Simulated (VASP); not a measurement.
A run of VASP 6.6.1:

Contents of POSCAR:

```
YCu
1.0
    3.3452020073      0.0000000000      0.0000000000
    0.0000000000      3.3452020073      0.0000000000
    0.0000000000      0.0000000000      3.3452020073
Y Cu
1 1
Direct
    0.0000000000      0.0000000000      0.0000000000
    0.5000000000      0.5000000000      0.5000000000
```

Contents of INCAR.step1:

```
SYSTEM = YCu
PREC = Accurate ; ENCUT = 660
ISMEAR = -1 ; SIGMA = 0.05
LREAL = .FALSE. ; LASPH = .TRUE.
NELM = 120 ; NBANDS = 18
GGA = PE ; ALGO = Normal
EDIFF = 1E-5 ; LWAVE = .TRUE.
LCHARG = .FALSE. ; GGA_COMPAT = .FALSE.
```

Contents of INCAR.step2:

```
SYSTEM = YCu
PREC = Accurate ; ENCUT = 660
EDIFF = 1E-6 ; ISMEAR = -1
SIGMA = 0.05 ; LREAL = .FALSE.
LASPH = .TRUE. ; NELM = 120
ALGO = Normal ; ISIF = 2
LWAVE = .FALSE. ; LCHARG = .TRUE.
METAGGA = R2SCAN ; LMIXTAU = .TRUE.
LELF = .TRUE. ; LVHAR = .TRUE.
NBANDS = 18 ; ISTART = 1
GGA_COMPAT = .FALSE.
```

KPOINTS

```
Automatic mesh
0
G
  6 6 6
  0 0 0
```

Potentials or basis: VASP PAW PBE potentials, release 64 (Y_sv, Cu).

The run is started by

```bash
$ cat potpaw_PBE.64/Y_sv/POTCAR potpaw_PBE.64/Cu/POTCAR > POTCAR
$ cp INCAR.step1 INCAR
$ mpirun -np 1 vasp_std > vasp.out
$ cp INCAR.step2 INCAR
$ mpirun -np 1 vasp_std > vasp.out
```

Hardware: 1 thread of Intel(R) Xeon(R) Processor (Emerald Rapids) (shared host).

Problem. Estimate the wall time of this run.

Solution. Run time: 89 s on 1 thread of Intel(R) Xeon(R) Processor (Emerald Rapids), on a shared host, peak memory 0.2 GiB. Counts: k points 20.
